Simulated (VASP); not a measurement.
LaBiS2O, 10 atoms in the cell. Symmetry: P4/nmm, No. 129, tetragonal system. The conventional cell has a = 4.003 Å, b = 4.003 Å, c = 13.920 Å, α = 90.00°, β = 90.00°, γ = 90.00°. Within 3.3 Å of Bi (site symmetry 4mm) lie 6 S at 2.50 to 3.28 Å. La (site symmetry 4mm) has 4 O at 2.36 Å and 4 S at 3.16 Å within 3.2 Å. O (site symmetry -4m2) has 4 La at 2.36 Å and 4 O at 2.83 Å within 3.1 Å. Within 3.8 Å of S (site symmetry 4mm) lie 5 Bi at 2.85 to 3.28 Å. Within 3.4 Å of S (site symmetry 4mm) lie 1 Bi at 2.50 Å and 4 La at 3.16 Å and 4 O at 3.32 Å. 

```yaml
Program: VASP 6.6.1
Task: single point
Functional: PBEsol
Potentials_or_basis: VASP PAW PBE potentials, release 64 (Bi_d, La, O, S)
Cutoff: 520 eV
k_mesh: 6 × 6 × 2
Occupations: gaussian, width 0.02 eV
Spin: no spin polarisation
Dipole_correction: no
Further_INCAR_settings: ALGO = Normal; EDIFF = 1e-07; NBANDS = 55
```

Potentials or basis: VASP PAW PBE potentials, release 64 (Bi_d, La, O, S).

The run is started by

```sh
$ cat potpaw_PBE.64/Bi_d/POTCAR potpaw_PBE.64/La/POTCAR potpaw_PBE.64/O/POTCAR potpaw_PBE.64/S/POTCAR > POTCAR
$ mpirun -np 1 vasp_std > vasp.out
```

Hardware: 1 thread of Intel(R) Xeon(R) Platinum 8259CL CPU @ 2.50GHz (Skylake/Cascade Lake) (shared host).

Task: Estimate the wall time of this run.

Result: Wall time 8.8 min on 1 thread of Intel(R) Xeon(R) Platinum 8259CL CPU @ 2.50GHz (Skylake/Cascade Lake), with other jobs on the host, peak memory 0.45 GiB. Counts: scf iterations 20, k points 20.
